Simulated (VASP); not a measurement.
# AlBSb3P2 in VASP: further runs

The runs below take AlBSb3P2 through single point, with PBE.

All numbers are computed with VASP 6.6.1; they aren't measurements. Logs are shortened: lines on timing, memory, paths and dates and some standing lists are left out, and cuts for length are marked.

### Step 1. The cell of the first run

The typed cell holds 7 atoms: a = 4.710 Å, b = 7.220 Å, c = 4.789 Å, α = 90.00°, β = 90.01°, γ = 90.00°.

The cell was generated, and may not be a known phase.

### Step 2. Single point, PBE

The input, INCAR:

```
SYSTEM = AlBSb3P2
ALGO = Normal
EDIFF = 1E-6
ENCUT = 500
GGA = PE
GGA_COMPAT = .FALSE.
ISIF = 2
ISMEAR = 0
LASPH = .TRUE.
LCHARG = .FALSE.
LREAL = .FALSE.
LWAVE = .FALSE.
NBANDS = 24
NELM = 120
PREC = Accurate
SIGMA = 0.2
```

The input, KPOINTS:

```
k-points
0
G
  3 3 3
  0 0 0
```

The input, POSCAR:

```
AlBSb3P2
1.0
    4.7081310771      0.0000000000      0.1257329513
    0.0000000000      7.2201689764      0.0000000000
   -0.1283533126      0.0000000000      4.7877188620
Al B Sb P
1 1 3 2
Direct
    0.0000000000      0.2983267569      0.5000000000
    0.0000000000      0.0012187941      0.5000000000
    0.5000000000      0.1083506055      0.5000000000
    0.5000000000      0.6538293729      0.0000000000
    0.0000000000      0.6826858306      0.5000000000
    0.0000000000      1.0813919762      0.0000000000
    0.5000000000      1.0058677038      0.0000000000
```

Potentials or basis: VASP PAW PBE potentials, release 64 (Al, B, Sb, P).

Started as:

```bash
$ cat potpaw_PBE.64/Al/POTCAR potpaw_PBE.64/B/POTCAR potpaw_PBE.64/Sb/POTCAR potpaw_PBE.64/P/POTCAR > POTCAR
$ mpirun -np 1 vasp_std > vasp.out
```

OUTCAR:

```text
SYSTEM = AlBSb3P2
   EDIFF = 1E-6
   ENCUT = 500
   GGA = PE
   ISIF = 2
   ISMEAR = 0
   LASPH = .TRUE.
   LREAL = .FALSE.
   NELM = 120
   PREC = Accurate

 ion  position               nearest neighbor table
   1  0.000  0.298  0.500-   2 2.15   3 2.73   3 2.73   5 2.78   6 2.86   6 2.86
   2  0.000  0.001  0.500-   1 2.15   5 2.30   6 2.46   6 2.46   3 2.48   3 2.48
   3  0.500  0.108  0.500-   2 2.48   2 2.48   7 2.51   7 2.51   1 2.73   1 2.73   6 3.36   6 3.36
                             6 3.36   6 3.36
   4  0.500  0.654  0.000-   7 2.54   5 3.36   5 3.36   5 3.37   5 3.37
   5  0.000  0.683  0.500-   2 2.30   1 2.78   4 3.36   4 3.36   4 3.37   4 3.37
   6  0.000  0.081  0.000-   7 2.42   7 2.42   2 2.46   2 2.46   1 2.86   1 2.86   3 3.36   3 3.36
                             3 3.36   3 3.36
   7  0.500  0.006  0.000-   6 2.42   6 2.42   3 2.51   3 2.51   4 2.54

  LATTYP: Found a simple monoclinic cell.
 ALAT       =     4.7098096580
 B/A-ratio  =     1.5330065333
 C/A-ratio  =     1.0169071373
 COS(beta)  =    -0.0001033010

  Lattice vectors:

 A1 = (   4.7081310771,   0.0000000000,   0.1257329513)
 A2 = (   0.0000000000,   7.2201689764,   0.0000000000)
 A3 = (  -0.1283533126,   0.0000000000,   4.7877188620)

Analysis of symmetry for initial positions (statically):
=====================================================================
 Subroutine PRICEL returns:
 Original cell was already a primitive cell.

 Routine SETGRP: Setting up the symmetry group for a
 simple monoclinic supercell.

 Subroutine GETGRP returns: Found  2 space group operations
 (whereof  2 operations were pure point group operations)
 out of a pool of  4 trial point group operations.

The static configuration has the point symmetry C_2 .

Analysis of symmetry for dynamics (positions and initial velocities):
=====================================================================
 Subroutine PRICEL returns:
 Original cell was already a primitive cell.

 Routine SETGRP: Setting up the symmetry group for a
 simple monoclinic supercell.

 Subroutine GETGRP returns: Found  2 space group operations
 (whereof  2 operations were pure point group operations)
 out of a pool of  4 trial point group operations.

The dynamic configuration has the point symmetry C_2 .

 Subroutine INISYM returns: Found  2 space group operations
 (whereof  2 operations are pure point group operations),
 and found     1 'primitive' translations

----------------------------------------------------------------------------------------

                                     Primitive cell

  volume of cell :     162.8679

  direct lattice vectors                    reciprocal lattice vectors
     4.708131077  0.000000000  0.125732951     0.212246548  0.000000000  0.005690089
     0.000000000  7.220168976  0.000000000     0.000000000  0.138500914  0.000000000
    -0.128353313  0.000000000  4.787718862    -0.005573925  0.000000000  0.208718306

  length of vectors
     4.709809658  7.220168976  4.789439056     0.212322807  0.138500914  0.208792719

  position of ions in fractional coordinates (direct lattice)
     0.000000000  0.298326757  0.500000000
     0.000000000  0.001218794  0.500000000
     0.500000000  0.108350606  0.500000000
     0.500000000  0.653829373  0.000000000
     0.000000000  0.682685831  0.500000000
     0.000000000  0.081391976  0.000000000
     0.500000000  0.005867704  0.000000000

  ion indices of the primitive-cell ions
   primitive index   ion index
                 1           1
                 2           2
                 3           3
                 4           4
                 5           5
                 6           6
                 7           7

----------------------------------------------------------------------------------------

 KPOINTS: k-points

Automatic generation of k-mesh.
 Grid dimensions read from file:
 generate k-points for:    3    3    3

 Generating k-lattice:

  Cartesian coordinates                     Fractional coordinates (reciprocal lattice)
     0.070748849  0.000000000  0.001896696     0.333333333  0.000000000  0.000000000
     0.000000000  0.046166971  0.000000000     0.000000000  0.333333333  0.000000000
    -0.001857975  0.000000000  0.069572769    -0.000000000  0.000000000  0.333333333

  Length of vectors
     0.070774269  0.046166971  0.069597573

  Shift w.r.t. Gamma in fractional coordinates (k-lattice)
     0.000000000  0.000000000  0.000000000

 Subroutine IBZKPT returns following result:
 ===========================================

 Found     10 irreducible k-points:

 Following reciprocal coordinates:
            Coordinates               Weight
  0.000000  0.000000  0.000000      1.000000
  0.333333  0.000000 -0.000000      2.000000
  0.000000  0.333333  0.000000      2.000000
  0.333333  0.333333 -0.000000      4.000000
  0.000000  0.000000  0.333333      2.000000
  0.333333  0.000000  0.333333      2.000000
 -0.333333  0.000000  0.333333      2.000000
  0.000000  0.333333  0.333333      4.000000
  0.333333  0.333333  0.333333      4.000000
 -0.333333  0.333333  0.333333      4.000000
   k-points           NKPTS =     10   k-points in BZ     NKDIM =     10   number of bands    NBANDS=     24
   number of dos      NEDOS =    301   number of ions     NIONS =      7
   total plane-waves  NPLWV =  69984
   dimension x,y,z NGX =    36 NGY =   54 NGZ =   36
   dimension x,y,z NGXF=    72 NGYF=  108 NGZF=   72
   ions per type =               1   1   3   2
   NGX,Y,Z   is equivalent  to a cutoff of  12.71, 12.43, 12.50 a.u.
   NGXF,Y,Z  is equivalent  to a cutoff of  25.41, 24.87, 24.99 a.u.
 SYSTEM =  AlBSb3P2
   PREC   = accura    normal or accurate (medium, high low for compatibility)
   ISTART =      0    job   : 0-new  1-cont  2-samecut
   ICHARG =      2    charge: 1-file 2-atom 10-const
   ISPIN  =      1    spin polarized calculation?
   LNONCOLLINEAR =      F non collinear calculations
   LSORBIT =      F    spin-orbit coupling
   LASPH  =      T    aspherical Exc in radial PAW
   ENCUT  =  500.0 eV  36.75 Ry    6.06 a.u.   8.59 13.16  8.73*2*pi/ulx,y,z
   NELM   =    120;   NELMIN=  2; NELMDL= -5     # of ELM steps
   EDIFF  = 0.1E-05   stopping-criterion for ELM
   LREAL  =      F    real-space projection
   EDIFFG = 0.1E-04   stopping-criterion for IOM
   NSW    =      0    number of steps for IOM
   IBRION =     -1    ionic relax: 0-MD 1-quasi-New 2-CG
   NFREE  =      0    steps in history (QN), initial steepest desc. (CG)
   ISIF   =      2    stress and relaxation
   ISYM   =      2    0-nonsym 1-usesym 2-fastsym
   POTIM  = 0.5000    time-step for ionic-motion
   TEBEG  =    0.0;   TEEND  =   0.0 temperature during run
   PSTRESS=    0.0 pullay stress
   NELECT =      31.0000    total number of electrons
   NUPDOWN=      -1.0000    fix difference up-down
   EMIN   =  10.00;   EMAX   =-10.00  energy-range for DOS
   EFERMI =   0.00;   METHOD = LEGACY
   ISMEAR =     0;   SIGMA  =   0.20  broadening in eV -4-tet -1-fermi 0-gaus
   EFERMI_NEDOS =   21; number of points for ismear=-14 and -15
   IALGO  =     38    algorithm
   IMIX   =      4    mixing-type and parameters
     AMIX     =   0.40;   BMIX     =  1.00
     AMIX_MAG =   1.60;   BMIX_MAG =  1.00
  volume/ion in A,a.u.               =      23.27       157.01
  Fermi-wavevector in a.u.,A,eV,Ry     =   0.941709  1.779573 12.065874  0.886817
  Thomas-Fermi vector in A             =   2.069247
   LORBIT       =      0    0 simple, 1 ext, 2 COOP (PROOUT), +10 PAW based schemes
   GGA     = PE    functional components
   LHFCALC =     F    Hartree Fock is set to
   AEXX    =    0.0000 exact exchange contribution
   IVDW    =     0    specifies the selected vdW correction
   LEPSILON=     F    determine dielectric tensor
   LRPA    =     F    only Hartree local field effects (RPA)
 non-spin polarized calculation
 Gauss-broadening in eV      SIGMA  =   0.20
  energy-cutoff  :      500.00
  volume of cell :      162.87
 maximum number of plane-waves:      4160
 NGX is ok and might be reduce to    36

 number of electron      31.0000002 magnetization

 Free energy of the ion-electron system (eV)
  ---------------------------------------------------
  ext. energy  EPLUGINS =         0.00000000
  ---------------------------------------------------
  free energy    TOTEN  =       -30.43739528 eV

  energy without entropy =      -30.39458964  energy(sigma->0) =      -30.41599246

 E-fermi :   6.1577     XC(G=0):  -9.4581

 val. band max:        6.1214691778   @ k =   0.3333   0.3333  -0.0000
 cond. band min:       6.2764311793   @ k =   0.0000   0.3333   0.3333
 fundamental gap:      0.1549620015
 Fermi energy:         6.1577472420

 k-point     1 :       0.0000    0.0000    0.0000
  band No.  band energies     occupation
      1      -7.7830      2.00000
      2      -4.4784      2.00000
      3      -3.1178      2.00000
      4      -2.2005      2.00000
      5      -0.9691      2.00000
      6      -0.2070      2.00000
[... 16 lines left out ...]
     23       9.9515      0.00000
     24      10.0898      0.00000

 k-point     2 :       0.3333    0.0000   -0.0000
  band No.  band energies     occupation
      1      -7.1645      2.00000
      2      -4.8138      2.00000
      3      -3.9154      2.00000
      4      -2.7718      2.00000
      5      -1.4118      2.00000
      6       0.1928      2.00000
[... 16 lines left out ...]
     23      10.0018      0.00000
     24      10.0356      0.00000

 k-point     3 :       0.0000    0.3333    0.0000
  band No.  band energies     occupation
      1      -7.7574      2.00000
      2      -4.6930      2.00000
      3      -2.9633      2.00000
      4      -2.2042      2.00000
      5      -0.9013      2.00000
      6      -0.1885      2.00000
[... 16 lines left out ...]
     23       9.9825      0.00000
     24       9.9895      0.00000
[... 136 lines left out ...]
 k-point     9 :       0.3333    0.3333    0.3333
  band No.  band energies     occupation
      1      -6.5610      2.00000
      2      -4.3829      2.00000
      3      -4.1440      2.00000
      4      -3.6939      2.00000
      5      -2.3737      2.00000
      6      -1.5797      2.00000
[... 16 lines left out ...]
     23      10.1651      0.00000
     24      10.7678      0.00000

 k-point    10 :      -0.3333    0.3333    0.3333
  band No.  band energies     occupation
      1      -6.5612      2.00000
      2      -4.3826      2.00000
      3      -4.1433      2.00000
      4      -3.6944      2.00000
      5      -2.3731      2.00000
      6      -1.5804      2.00000
[... 16 lines left out ...]
     23      10.1660      0.00000
     24      10.7683      0.00000

------------------------ aborting loop because EDIFF is reached ----------------------------------------

  FORCE on cell =-STRESS in cart. coord.  units (eV):
  Direction    XX          YY          ZZ          XY          YZ          ZX
  --------------------------------------------------------------------------------------
  -------------------------------------------------------------------------------------
  Total        0.1529970      0.8579161      0.0228107      0.0000000      0.0000000      0.0090991
  in kB        1.5050752      8.4395647      0.2243954      0.0000000      0.0000000      0.0895109
  external PRESSURE =       3.3896784 kB  Pullay stress =       0.0000000 kB

 VOLUME and BASIS-vectors are now :
 -----------------------------------------------------------------------------
  energy-cutoff  :      500.00
  volume of cell :      162.87
      direct lattice vectors                 reciprocal lattice vectors
     4.708131077  0.000000000  0.125732951     0.212246548  0.000000000  0.005690089
     0.000000000  7.220168976  0.000000000     0.000000000  0.138500914  0.000000000
    -0.128353313  0.000000000  4.787718862    -0.005573925  0.000000000  0.208718306

 POSITION                                       TOTAL-FORCE (eV/Angst)
 -----------------------------------------------------------------------------------
     -0.06418      2.15397      2.39386         0.000000      0.014622      0.000000
     -0.06418      0.00880      2.39386         0.000000     -0.011617      0.000000
      2.28989      0.78231      2.45673         0.000000     -0.011743      0.000000
      2.35407      4.72076      0.06287         0.000000     -0.008097      0.000000
     -0.06418      4.92911      2.39386         0.000000      0.007795      0.000000
      0.00000      0.58766      0.00000         0.000000     -0.019238      0.000000
      2.35407      0.04237      0.06287         0.000000      0.028278      0.000000
 -----------------------------------------------------------------------------------
    total drift:                               -0.000000      0.000122      0.000001

  FREE ENERGIE OF THE ION-ELECTRON SYSTEM (eV)
  ---------------------------------------------------
  free  energy   TOTEN  =       -30.4373952817 eV

  energy  without entropy=      -30.3945896381  energy(sigma->0) =      -30.41599246
```

Wall time 41 s (1 thread of Intel Xeon (Emerald Rapids), shared host); peak memory 0.26 GiB.

Results:

```
Free energy            : -30.4374 eV
Pressure               : 0.3 GPa
Largest force          : 0.028 eV/Å
Band gap on the k mesh : zero (an odd number of electrons rules out a gap without spin polarisation)
```

Forces in eV/Å, atoms in the order of the input:
```
Al   0.000  0.015  0.000
B    0.000 -0.012  0.000
Sb   0.000 -0.012  0.000
Sb   0.000 -0.008  0.000
Sb   0.000  0.008  0.000
P    0.000 -0.019  0.000
P    0.000  0.028  0.000
```

Caveat: the k points lie up to 0.44 Å⁻¹ apart, too coarse for converged energies and pressures of a metal; spin-orbit coupling is left out, which moves the levels of the heavy elements; an odd number of electrons without spin polarisation forces a metal; a magnetic or distorted state may lie lower.

(Part 1 of 3 ends here.)

The gap in the log of VASP goes by the Fermi energy; the results here count the filled bands.